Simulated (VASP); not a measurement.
Here is a VASP 6.6.1 calculation.

File POSCAR:

```
BiTe
1.0
    4.5725400085      0.0000000000      0.0000000000
    0.0000000000      6.4665480945      0.0000000000
    0.0000000000      0.0000000000     24.1450800170
Bi Te
5 5
Direct
    0.5000000000      0.5000000000      0.3106222880
    0.0000000000      0.0000000000      0.4053111440
    0.5000000000      0.5000000000      0.5000000000
    0.0000000000      0.0000000000      0.5946888560
    0.5000000000      0.5000000000      0.6893777120
    0.5000000000      0.0000000000      0.3106222880
    0.0000000000      0.5000000000      0.4053111440
    0.5000000000      0.0000000000      0.5000000000
    0.0000000000      0.5000000000      0.5946888560
    0.5000000000      0.0000000000      0.6893777120
```

The input INCAR.step1:

```
SYSTEM = BiTe
PREC = Accurate ; ENCUT = 520
ISMEAR = 0 ; SIGMA = 0.1
LREAL = .False. ; LASPH = .True.
NELM = 60 ; LDIPOL = .True.
IDIPOL = 3 ; DIPOL = 0.5 0.5 0.500
NBANDS = 64 ; GGA = PE
ALGO = Normal ; EDIFF = 1E-4
LWAVE = .True. ; LCHARG = .False.
KPAR = 4
```

INCAR.step2

```
SYSTEM = BiTe
PREC = Accurate ; ENCUT = 520
EDIFF = 1E-6 ; ISMEAR = 0
SIGMA = 0.1 ; LREAL = .False.
LASPH = .True. ; NELM = 60
ALGO = Normal ; ISIF = 2
LWAVE = .False. ; LCHARG = .False.
LDIPOL = .True. ; IDIPOL = 3
DIPOL = 0.5 0.5 0.500 ; METAGGA = R2SCAN
LMIXTAU = .True. ; NBANDS = 64
ISTART = 1 ; KPAR = 4
```

File KPOINTS:

```
Automatic mesh
0
Gamma
  8 6 1
  0 0 0
```

Potentials or basis: VASP PAW PBE potentials, release 64 (Bi_d, Te).

The run is started by

```console
$ cat potpaw_PBE.64/Bi_d/POTCAR potpaw_PBE.64/Te/POTCAR > POTCAR
$ cp INCAR.step1 INCAR
$ mpirun -np 4 vasp_std > vasp.out
$ cp INCAR.step2 INCAR
$ mpirun -np 4 vasp_std > vasp.out
```

(1) Estimate the band gap on the k mesh.

(2) Predict the largest force.

## Answers

(1) zero (an odd number of electrons rules out a gap without spin polarisation).

(2) 0.807 eV/Å.

Caveat: the PAW data sets were made with another functional, which shifts forces and pressure a little; spin-orbit coupling is left out, which moves the levels of the heavy elements; an odd number of electrons without spin polarisation forces a metal; a magnetic or distorted state may lie lower.

The r2SCAN single point behind this (10 atoms in its input) took 13 min of wall time on 4 MPI ranks of Intel Xeon Platinum 8488C (Sapphire Rapids). The host was shared, so the time is rough.
